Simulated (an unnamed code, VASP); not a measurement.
## MoS2 in VASP and in the unnamed code

The input INCAR:

```
SYSTEM = MoS2
  ALGO = Normal
  DIPOL = 0.5 0.5 0.378
  EDIFF = 1E-6
  ENCUT = 400
  GGA = PS
  GGA_COMPAT = .False.
  IDIPOL = 3
  ISIF = 2
  ISMEAR = 0
  IVDW = 13
  LASPH = .True.
  LCHARG = .True.
  LDIPOL = .True.
  LELF = .True.
  LREAL = .False.
  LVACPOTAV = .True.
  LVHAR = .True.
  LWAVE = .False.
  NBANDS = 20
  NELM = 120
  NELMDL = -8
  PREC = Accurate
  SIGMA = 0.04
```

Contents of KPOINTS:

```
k-points
0
Gamma
  12 12 1
  0 0 0
```

The input POSCAR:

```
MoS2
1.0
    3.1279532773      0.0000000000      0.0000000000
   -1.5639766387      2.7088869999      0.0000000000
    0.0000000000      0.0000000000     24.4600000000
S Mo
2 1
Direct
    0.6666666667      0.3333333333      0.3144365412
    0.6666666667      0.3333333333      0.4419304303
    0.3333333333      0.6666666667      0.3782334352
```

Input for the unnamed code:

```yaml
crystal:
  lattice:
    - [3.1279532773, 0.0, 0.0]
    - [-1.5639766387, 2.7088869999, 0.0]
    - [0.0, 0.0, 24.46]
  atoms:
    - { symbol: S, position: [0.6666666667, 0.3333333333, 0.3144365412] }
    - { symbol: Mo, position: [0.3333333333, 0.6666666667, 0.3782334352] }
    - { symbol: S, position: [0.6666666667, 0.3333333333, 0.4419304303] }
basis:
  ecutwfc: 420
kpoints:
  mp_grid: { grid: [12, 12, 1] }
hamiltonian:
  xc: pbesol
  dispersion: d4
  pseudopotentials: { kind: paw, paw: { folder: soft_1 } }
scf:
  occupations: { method: gaussian, width: 0.04 }
  n_extra_bands: 7
  max_iter: 160
output:
  forces: true
  eigenvalues: true
  write_density: true
  write_potential: true
  elf: true
  volumetric_format: npy
efield:
  axis: 3
  dipole_correction: true
```

Alike in both runs: task single point; functional PBEsol; dispersion D4; k mesh 12 × 12 × 1; occupations gaussian, width 0.04 eV; no spin polarisation.

```csv
,VASP,unnamed code
version,VASP 6.6.1,unnamed code
potentials or method,"VASP PAW PBE potentials, release 64 (S, Mo_sv), cutoff 400 eV","scalar-relativistic, plane waves, PAW"
valence electrons in the cell,26,26
```

```tsv
	VASP	unnamed code	unnamed code less VASP
gap on the k mesh at the Fermi level (eV)	1.85	1.85	-0.005
least direct gap on the mesh (eV)	1.85	1.85	-0.005
rms of the force components (eV/Å)	0.019	0.019	+0.0002
```

VASP's potentials were made for PBE, not for PBEsol, and the unnamed code warns of the same on its side.

How long it took:

- unnamed code: 4.4 s of wall time on 2 threads of an AMD EPYC 7R43 (Zen 3), started by `dft run input.yaml --threads 2 --pin off --max-ram 5120MiB --backend cpu --events-out ev --progress --plain --runs-dir out`.

Each run was timed once on a host shared with other jobs, which can slow it. A run may also have computed things that aren't shown. The unnamed code was a development build. These times show the scale of the cost.
